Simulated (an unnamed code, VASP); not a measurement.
**One calculation of ZnCu, two programs**

```
Cu Zn
1.0
     0.00000    3.07993    3.07993
     3.07993    0.00000    3.07993
     3.07993    3.07993    0.00000
Cu Zn
2 2
Direct
  0.50000 0.50000 0.50000
  0.75000 0.75000 0.75000
  0.00000 0.00000 0.00000
  0.25000 0.25000 0.25000
```

Alike in both runs: task relaxation of cell and atoms; functional r2SCAN; k mesh 6 × 6 × 6; occupations gaussian, width 0.1 eV; no spin polarisation.

```csv
,VASP,unnamed code
version,VASP 6.6.1,unnamed code
potentials or method,"VASP PAW PBE potentials, release 64 (Cu, Zn)","scalar-relativistic, plane waves, PAW"
plane-wave cutoff (eV),660,500
valence electrons in the cell,46,62
```

```csv
,VASP,unnamed code,unnamed code less VASP
"gap on the k mesh at the Fermi level, each at its own relaxed structure (eV)",none,none,-
relaxed volume (Å³/atom),12.52,12.48,-0.043
relaxed length of the cell vector where the two differ most in proportion (Å),4.138,4.133,-0.0047
```

VASP's potentials were made for PBE, not for r2SCAN. A gap of «none» marks a metal or a gap that the smearing closes. VASP's potentials hold 46 valence electrons a cell and the unnamed code's 62, so a difference there can come from the potentials and not from the codes.

Time and hardware:

|  | VASP | unnamed code |
| --- | --- | --- |
| wall time | not given | 33 s |
| run on | 1 core | 1 thread |
| processor | Intel Xeon Platinum 8488C (Sapphire Rapids) | Arm Neoverse V1 |
| launch command | `mpirun -np 1 vasp_std > vasp.out` | `dft run input.yaml --threads 1 --pin off --max-ram 2560MiB --backend cpu --events-out ev --progress --plain --runs-dir out` |

Each time is that of a single run on a shared host, so it is rough. The unnamed code's time covers its whole relaxation, of 5 steps. The unnamed code was a development build. These times show the scale of the cost.
